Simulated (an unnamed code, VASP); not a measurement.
**Y3F2: VASP beside the unnamed code**

File INCAR:

```
SYSTEM = Y3F2
ALGO = Normal
EDIFF = 1E-6
EDIFFG = -0.08
ENCUT = 600
GGA = PE
IBRION = 2
ISIF = 3
ISMEAR = 0
LASPH = .TRUE.
LCHARG = .FALSE.
LREAL = .FALSE.
LWAVE = .FALSE.
NELM = 60
NSW = 36
PREC = Accurate
SIGMA = 0.2
```

The input KPOINTS:

```
k-points
0
G
  6 6 6
  0 0 0
```

Contents of POSCAR:

```
Y3F2
1.0
   -1.8250000000      1.8250000000      6.7500000000
    1.8250000000     -1.8250000000      6.7500000000
    1.8250000000      1.8250000000     -6.7500000000
Y F
3 2
Direct
    0.3450000000      0.3450000000      0.0000000000
    0.6550000000      0.6550000000      0.0000000000
    0.0000000000      0.0000000000      0.0000000000
    0.2500000000      0.7500000000      0.5000000000
    0.7500000000      0.2500000000      0.5000000000
```

Input for the unnamed code:

```yaml
crystal:
  lattice:
    - [-1.825, 1.825, 6.75]
    - [1.825, -1.825, 6.75]
    - [1.825, 1.825, -6.75]
  atoms:
    - { symbol: "Y", position: [0.345, 0.345, 0.0] }
    - { symbol: "Y", position: [0.655, 0.655, 0.0] }
    - { symbol: "Y", position: [0.0, 0.0, 0.0] }
    - { symbol: F, position: [0.25, 0.75, 0.5] }
    - { symbol: F, position: [0.75, 0.25, 0.5] }
basis:
  ecutwfc: 420
kpoints:
  mp_grid: { grid: [6, 6, 6] }
hamiltonian:
  xc: pbe
scf:
  occupations: { method: gaussian, width: 0.2 }
  lower_state_search: "off"
output:
  forces: true
  stress: true
  eigenvalues: true
relax:
  adjacent_minimum: "off"
  f_tol: 0.08
  max_steps: 16
  cell: { stress_tol: 0.8 }
```

Alike in both runs: task relaxation of cell and atoms; functional PBE; k mesh 6 × 6 × 6; occupations gaussian, width 0.2 eV; no spin polarisation.

|  | VASP | unnamed code |
| --- | --- | --- |
| version | VASP 6.6.1 | unnamed code |
| potentials or method | VASP PAW PBE potentials, release 64 (Y_sv, F), cutoff 600 eV | scalar-relativistic, plane waves, PAW |
| valence electrons in the cell | 47 | 47 |

```csv
,VASP,unnamed code,unnamed code less VASP
"gap on the k mesh at the Fermi level, each at its own relaxed structure (eV)",none,none,-
relaxed volume (Å³/atom),22.44,22.72,+0.283
relaxed cell length with the largest relative difference (Å),8.712,8.780,+0.0682
```

A gap of «none» marks a metal or a gap that the smearing closes.

The k mesh is coarse, so the values compare programs but aren't converged. Noted on VASP's run: the volume moved by over 15 %.

Run times:

|  | VASP | unnamed code |
| --- | --- | --- |
| wall time | not given | 62 s |
| run on | 1 core | 1 thread |
| processor | Intel Xeon 8259CL | Intel Xeon Platinum 8259CL (Skylake/Cascade Lake) |
| launch command | `mpirun -np 1 vasp_std > vasp.out` | `dft run input.yaml --threads 1 --pin off --max-ram 2560MiB --backend cpu --events-out ev --progress --plain --runs-dir out` |

Each time is that of a single run on a host shared with other jobs, which can slow it. The unnamed code's time covers its whole relaxation, of 10 steps. The unnamed code was a development build.
